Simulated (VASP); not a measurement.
# Os (P6_3/mmc) in VASP: a series of runs

The runs below take Os through elastic constants, single point, with PBEsol, pbe exchange, lda correlation.

Program: VASP 6.6.1. These are calculated values, not measurements. Logs are shortened: lines on timing, memory, paths and dates and some standing lists are left out, and cuts for length are marked.

## Step 1: The cell of the first run

The structure is hexagonal, space group P6_3/mmc (No. 194). Conventional cell: a = 2.734 Å, b = 2.734 Å, c = 4.320 Å, α = 90.00°, β = 90.00°, γ = 120.00°. Within 3.5 Å of Os (site symmetry -6m2) lie 12 Os at 2.68 to 2.73 Å.

## Step 2: Elastic constants, PBEsol

INCAR

```
PREC = Accurate ; ENCUT = 600
EDIFF = 1E-8 ; ISMEAR = -1
SIGMA = 0.05 ; LREAL = False
LASPH = True ; NELM = 60
ALGO = Normal ; ISIF = 3
LWAVE = False ; LCHARG = True
GGA = PS ; NBANDS = 15
IBRION = 6 ; NFREE = 2
POTIM = 0.015 ; NSW = 1
```

KPOINTS

```
Automatic mesh
0
Gamma
  10 10 6
```

POSCAR

```
Os
1.0
    2.7341000000      0.0000000000      0.0000000000
   -1.3670500000      2.3678000565      0.0000000000
    0.0000000000      0.0000000000      4.3197000000
Os
2
Direct
    0.6666666667      0.3333333333      0.7500000000
    0.3333333333      0.6666666667      0.2500000000
```

Potentials or basis: VASP PAW PBE potentials, release 64 (Os).

Run with:

```console
> cat potpaw_PBE.64/Os/POTCAR > POTCAR
> mpirun -np 1 vasp_std > vasp.out
```

OUTCAR:

```text
PREC = Accurate
   ENCUT = 600
   EDIFF = 1E-8
   ISMEAR = -1
   LREAL = False
   LASPH = True
   NELM = 60
   ISIF = 3
   GGA = PS
   IBRION = 6
   NFREE = 2
   POTIM = 0.015
   NSW = 1

 ion  position               nearest neighbor table
   1  0.667  0.333  0.750-   2 2.68   2 2.68   2 2.68   2 2.68   2 2.68   2 2.68
   2  0.333  0.667  0.250-   1 2.68   1 2.68   1 2.68   1 2.68   1 2.68   1 2.68

  LATTYP: Found a hexagonal cell.
 ALAT       =     2.7341000000
 C/A-ratio  =     1.5799348963

  Lattice vectors:

 A1 = (   2.7341000000,   0.0000000000,   0.0000000000)
 A2 = (  -1.3670500000,   2.3678000565,   0.0000000000)
 A3 = (   0.0000000000,   0.0000000000,   4.3197000000)

Analysis of symmetry for initial positions (statically):
=====================================================================
 Subroutine PRICEL returns:
 Original cell was already a primitive cell.

 Routine SETGRP: Setting up the symmetry group for a
 hexagonal supercell.

 Subroutine GETGRP returns: Found 24 space group operations
 (whereof 12 operations were pure point group operations)
 out of a pool of 24 trial point group operations.

The static configuration has the point symmetry D_3d.
 The point group associated with its full space group is D_6h.

Analysis of symmetry for dynamics (positions and initial velocities):
=====================================================================
 Subroutine PRICEL returns:
 Original cell was already a primitive cell.

 Routine SETGRP: Setting up the symmetry group for a
 hexagonal supercell.

 Subroutine GETGRP returns: Found 24 space group operations
 (whereof 12 operations were pure point group operations)
 out of a pool of 24 trial point group operations.

The dynamic configuration has the point symmetry D_3d.
 The point group associated with its full space group is D_6h.

 Subroutine INISYM returns: Found 24 space group operations
 (whereof 12 operations are pure point group operations),
 and found     1 'primitive' translations

----------------------------------------------------------------------------------------

                                     Primitive cell

  volume of cell :      27.9649

  direct lattice vectors                    reciprocal lattice vectors
     2.734100000  0.000000000  0.000000000     0.365751070  0.211166479  0.000000000
    -1.367050000  2.367800057  0.000000000     0.000000000  0.422332957  0.000000000
     0.000000000  0.000000000  4.319700000     0.000000000  0.000000000  0.231497558

  length of vectors
     2.734100000  2.734100000  4.319700000     0.422332957  0.422332957  0.231497558

  position of ions in fractional coordinates (direct lattice)
     0.666666667  0.333333333  0.750000000
     0.333333333  0.666666667  0.250000000

  ion indices of the primitive-cell ions
   primitive index   ion index
                 1           1
                 2           2

----------------------------------------------------------------------------------------

 KPOINTS: Automatic mesh

Automatic generation of k-mesh.
 Grid dimensions read from file:
 generate k-points for:   10   10    6

 Generating k-lattice:

  Cartesian coordinates                     Fractional coordinates (reciprocal lattice)
[... 118 lines left out ...]
  in kB       -9.2152753     -9.2152753    -45.3442355      0.0000000      0.0000000      0.0000000
  external PRESSURE =     -21.2582620 kB  Pullay stress =       0.0000000 kB
[... 89 lines left out ...]
  FREE ENERGIE OF THE ION-ELECTRON SYSTEM (eV)
  ---------------------------------------------------
  free  energy   TOTEN  =       -24.4557801050 eV

  energy  without entropy=      -24.4450686374  energy(sigma->0) =      -24.45042437

[... ionic steps 4 to 14 ...]

--------------------------------------- Ionic step       15  -------------------------------------------

 number of electron      16.0000001 magnetization

------------------------ aborting loop because EDIFF is reached ----------------------------------------
[... 67 lines left out ...]
--------------------------------------- Ionic step       17  -------------------------------------------

 number of electron      16.0000001 magnetization

 Free energy of the ion-electron system (eV)
  ---------------------------------------------------
  ext. energy  EPLUGINS =         0.00000000
  ---------------------------------------------------
  free energy    TOTEN  =       -24.46804235 eV

  energy without entropy =      -24.45771075  energy(sigma->0) =      -24.46287655

 E-fermi :   9.3678     XC(G=0): -14.1567

 val. band max:        9.3300540867   @ k =   0.3000  -0.0000   0.0000
 cond. band min:       9.4211253836   @ k =   0.1000   0.1000   0.3333
 fundamental gap:      0.0910712969
 Fermi energy:         9.3677641069

 k-point     1 :       0.0000    0.0000    0.0000
  band No.  band energies     occupation
      1      -1.6850      2.00000
      2       1.4778      2.00000
      3       6.2405      2.00000
      4       6.2405      2.00000
      5       6.4903      2.00000
      6       7.0825      2.00000
      7       7.0825      2.00000
      8       7.7491      2.00000
      9       7.7491      2.00000
     10       9.3120      1.50637
     11      11.0064      0.00000
     12      11.0064      0.00000
     13      18.3502      0.00000
     14      23.3487      0.00000
[... 401 lines left out ...]
      2       2.5716      2.00000
      3       3.7621      2.00000
      4       4.6964      2.00000
      5       5.8108      2.00000
      6       7.4073      2.00000
      7       7.7267      2.00000
      8      10.7751      0.00000
      9      11.2246      0.00000
     10      11.5867      0.00000
     11      13.1374      0.00000
     12      15.7215      0.00000
     13      18.3427      0.00000
     14      20.3323      0.00000
     15      21.4317      0.00000

 [... further k-points ...]

------------------------ aborting loop because EDIFF is reached ----------------------------------------

  FORCE on cell =-STRESS in cart. coord.  units (eV):
  Direction    XX          YY          ZZ          XY          YZ          ZX
  --------------------------------------------------------------------------------------
  -------------------------------------------------------------------------------------
  Total       -0.1571903     -0.1571903     -0.7696518      0.0000000      0.0000000     -0.0000000
  in kB       -9.0058212     -9.0058212    -44.0952529      0.0000000      0.0000000     -0.0000000
  external PRESSURE =     -20.7022984 kB  Pullay stress =       0.0000000 kB
[... 17 lines left out ...]
  FREE ENERGIE OF THE ION-ELECTRON SYSTEM (eV)
  ---------------------------------------------------
  free  energy   TOTEN  =       -24.4680423541 eV

  energy  without entropy=      -24.4577107529  energy(sigma->0) =      -24.46287655

 INTERNAL STRAIN TENSORS FROM STRAINED CELLS
 ============================================

 INTERNAL STRAIN TENSOR FOR ION    1 for displacements in x,y,z  (eV/Angst):
          X           Y           Z          XY          YZ          ZX
  --------------------------------------------------------------------------------
  x     0.00000    -0.00000     0.00000     1.93556     0.00000    -0.00000
  y     2.02274    -1.99876     0.00000    -0.00005    -0.00007     0.00003
  z     0.00000    -0.00000     0.00000    -0.00000    -0.00203     0.00000

 INTERNAL STRAIN TENSORS FROM DISPLACED ATOMS
 ============================================

 INTERNAL STRAIN TENSOR FOR ION    1 for displacements in x,y,z  (eV/Angst):
          X           Y           Z          XY          YZ          ZX
  --------------------------------------------------------------------------------
  x     0.00000     0.00000     0.00000     1.91594     0.00000     0.00000
  y     1.91594    -1.91594     0.00000     0.00000     0.00000     0.00000
  z     0.00000    -0.00000     0.00000     0.00000     0.00000     0.00000

 INTERNAL STRAIN TENSOR FOR ION    2 for displacements in x,y,z  (eV/Angst):
          X           Y           Z          XY          YZ          ZX
  --------------------------------------------------------------------------------
  x     0.00000    -0.00000     0.00000    -1.91594     0.00000     0.00000
  y    -1.91594     1.91594    -0.00000     0.00000     0.00000     0.00000
  z    -0.00000     0.00000    -0.00000     0.00000     0.00000    -0.00000

 Eigenvectors and eigenvalues of the dynamical matrix
 ----------------------------------------------------

   1 f  =    6.239557 THz    39.204295 2PiTHz  208.129229 cm-1    25.804724 meV
             X         Y         Z           dx          dy          dz
      1.367050  0.789267  3.239775    -0.000000   -0.000000   -0.707107
     -0.000000  1.578533  1.079925     0.000000   -0.000000    0.707107
[... 11 lines left out ...]
   4 f  =    0.000000 THz     0.000000 2PiTHz    0.000002 cm-1     0.000000 meV
             X         Y         Z           dx          dy          dz
      1.367050  0.789267  3.239775    -0.041949    0.563126    0.425593
     -0.000000  1.578533  1.079925    -0.041949    0.563126    0.425593

   5 f/i=    0.000000 THz     0.000000 2PiTHz    0.000002 cm-1     0.000000 meV
             X         Y         Z           dx          dy          dz
      1.367050  0.789267  3.239775    -0.252447    0.386176   -0.535854
     -0.000000  1.578533  1.079925    -0.252447    0.386176   -0.535854

   6 f/i=    0.000000 THz     0.000000 2PiTHz    0.000002 cm-1     0.000000 meV
             X         Y         Z           dx          dy          dz
      1.367050  0.789267  3.239775     0.659174    0.183732   -0.178134
     -0.000000  1.578533  1.079925     0.659174    0.183732   -0.178134

--------------------------------------------------------------------------------------------------------

 ELASTIC MODULI CONTR FROM IONIC RELAXATION (kBar)
 Direction    XX          YY          ZZ          XY          YZ          ZX
 --------------------------------------------------------------------------------
 XX         -22.0823     22.0823     -0.0000      0.0000      0.0000      0.0000
 YY          22.0823    -22.0823      0.0000     -0.0000      0.0000     -0.0000
 ZZ          -0.0000      0.0000     -0.0000      0.0000      0.0000     -0.0000
 XY           0.0000     -0.0000      0.0000    -22.0823      0.0000      0.0000
 YZ           0.0000      0.0000      0.0000      0.0000      0.0000      0.0000
 ZX           0.0000     -0.0000     -0.0000      0.0000      0.0000     -0.0000
 --------------------------------------------------------------------------------

 TOTAL ELASTIC MODULI (kBar)
 Direction    XX          YY          ZZ          XY          YZ          ZX
 --------------------------------------------------------------------------------
 XX        7933.0135   2463.9972   2430.0832      0.0000      0.0000      0.0000
 YY        2463.9972   7933.0135   2430.0832     -0.0000      0.0000     -0.0000
 ZZ        2430.0832   2430.0832   8683.1816      0.0000     -0.0000     -0.0000
 XY           0.0000     -0.0000      0.0000   2734.5082      0.0000      0.0000
 YZ          -0.0000      0.0000     -0.0000     -0.0000   2529.3342      0.0000
 ZX          -0.0000     -0.0000     -0.0000     -0.0000      0.0000   2529.3340
 --------------------------------------------------------------------------------
```

It took 13 min on 1 thread of Intel Xeon Platinum 8259CL at 2.50GHz (Skylake/Cascade Lake), shared host; peak memory 0.3 GiB.

What came out:

| Item | Value |
| --- | --- |
| Voigt bulk modulus | 433 GPa |
| Highest phonon frequency at Γ | 208 cm⁻¹ |

Phonon frequencies in cm⁻¹ (negative: imaginary):
```csv
q point,frequencies
"(0.000, 0.000, 0.000)",0 0 0 165 165 208
```

Elastic tensor in Voigt notation (GPa, in the Cartesian axes of the cell as first typed):
```
792 245 240   0   0   0
245 792 240   0   0   0
240 240 864   0   0   0
  0   0   0 253   0   0
  0   0   0   0 253   0
  0   0   0   0   0 273
```

Clamped-ion elastic tensor (GPa):
```
795 243 240   0   0   0
243 795 240   0   0   0
240 240 864   0   0   0
  0   0   0 253   0   0
  0   0   0   0 253   0
  0   0   0   0   0 276
```

On the elastic constants: the pressures along x, y and z are −0.92, −0.92 and −4.5 GPa, from OUTCAR's first "in kB" line. By the convention of its IBRION = 6 tables, VASP leaves the pressure out of the nine constants of the upper-left block (C11, C12, …, C33). The slopes of stress against strain, which give the moduli and decide stability, include it. So each of those nine had the mean of the pressures along its two axes added, and the others, such as C44, are unchanged. For a stress that isn't hydrostatic this is approximate, and the constants may still be off by about 3.6 GPa. That makes C11 792 GPa in place of 793, and the Voigt bulk modulus 433 GPa in place of 436. The table in the OUTCAR excerpt is as VASP printed it.

Caveat: the cell is under stress, which shifts elastic constants; the PAW data sets were made with another functional, which shifts forces and pressure a little; spin-orbit coupling is left out, which moves the levels of the heavy elements.

## Step 3: Single point, pbe exchange, lda correlation, collinear spin

POSCAR is that of step 2.

INCAR.step1

```
SYSTEM = Os
PREC = Accurate
ENCUT = 520
EDIFF = 1E-6
ISMEAR = 0
SIGMA = 0.05
LREAL = .FALSE.
LASPH = .TRUE.
NELM = 200
ALGO = Normal
ISIF = 2
LWAVE = .FALSE.
LCHARG = .TRUE.
ISPIN = 2
MAGMOM = 1.5 -0.5
NUPDOWN = 1.0
LMAXMIX = 4
GGA = LIBXC
LIBXC1 = GGA_X_PBE
LIBXC2 = LDA_C_PW
NBANDS = 19
GGA_COMPAT = .FALSE.
NEDOS = 2001
LORBIT = 11
```

KPOINTS.step1

```
regular mesh
0
G
  11 11 6
  0 0 0
```

INCAR.step2

```
SYSTEM = Os
PREC = Accurate
ENCUT = 520
EDIFF = 1E-6
ISMEAR = -5
SIGMA = 0.05
LREAL = .FALSE.
LASPH = .TRUE.
NELM = 200
ALGO = Normal
ISIF = 2
LWAVE = .FALSE.
LCHARG = .FALSE.
ISPIN = 2
MAGMOM = 1.5 -0.5
LORBIT = 11
NUPDOWN = 1.0
LMAXMIX = 4
GGA = LIBXC
LIBXC1 = GGA_X_PBE
LIBXC2 = LDA_C_PW
NEDOS = 1001
ICHARG = 11
GGA_COMPAT = .FALSE.
```

KPOINTS.step2

```
regular mesh
0
G
  17 17 9
  0 0 0
```

Potentials or basis: VASP PAW PBE potentials, release 64 (Os).

Run with:

```console
> cat potpaw_PBE.64/Os/POTCAR > POTCAR
> cp INCAR.step1 INCAR
> cp KPOINTS.step1 KPOINTS
> mpirun -np 1 vasp_std > vasp.out
> cp INCAR.step2 INCAR
> cp KPOINTS.step2 KPOINTS
> mpirun -np 1 vasp_std > vasp.out
```

Run time: 88 s. Hardware: 1 thread of Intel Xeon Platinum 8259CL at 2.50GHz (Skylake/Cascade Lake), shared host; peak memory 0.21 GiB.

Results (log left out):

```
Net moment                                            : 1.00 μB per cell
Site moments                                          : Os +0.49 μB
Valence electrons inside the program's atomic spheres : Os 7.53
```

Caveat: the PAW data sets were made with another functional, which shifts forces and pressure a little; spin-orbit coupling is left out, which moves the levels of the heavy elements; the total moment is fixed, so each spin has its own Fermi level.
